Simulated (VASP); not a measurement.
A run of VASP 6.6.1 is set up as follows.

INCAR

```
ALGO = Normal
EDIFF = 1E-6
ENCUT = 600
GGA = PS
GGA_COMPAT = F
ISIF = 2
ISMEAR = 0
LASPH = T
LCHARG = F
LREAL = F
LWAVE = F
NBANDS = 11
NELM = 120
PREC = Accurate
SIGMA = 0.02
```

File KPOINTS:

```
k-points
0
Gamma
  6 6 6
```

POSCAR

```
MgS
1.0
   -0.0159368292      2.5812347687      2.5965231565
    2.5812347687     -0.0159368292      2.5965231565
    2.5652979395      2.5652979395      0.0000000000
Mg S
1 1
Direct
    0.0000000000      0.0000000000      0.0000000000
    0.5000000000      0.5000000000      0.5000000000
```

Potentials or basis: VASP PAW PBE potentials, release 64 (Mg, S).

The run is started by

```console
$ cat potpaw_PBE.64/Mg/POTCAR potpaw_PBE.64/S/POTCAR > POTCAR
$ mpirun -np 1 vasp_std > vasp.out
```

Q: What does it give for the band gap on the k mesh?

A: 2.68 eV (least direct gap 3.68 eV).

Q: What does it give for the pressure?

A: 0.3 GPa.

Stress tensor (GPa, compression positive):
```
 0.50  0.68  0.00
 0.68  0.50  0.00
 0.00  0.00 -0.18
```

Caveat: the cell differs from its parent crystal (strained cell); the PAW data sets were made with another functional, which shifts forces and pressure a little. A k mesh can miss the band edges.

Time and hardware: the PBEsol single point behind this (2 atoms in its input) needed 44 s of wall time on one MPI rank of Intel Xeon (Emerald Rapids). The host was shared with other jobs, which can slow a run.
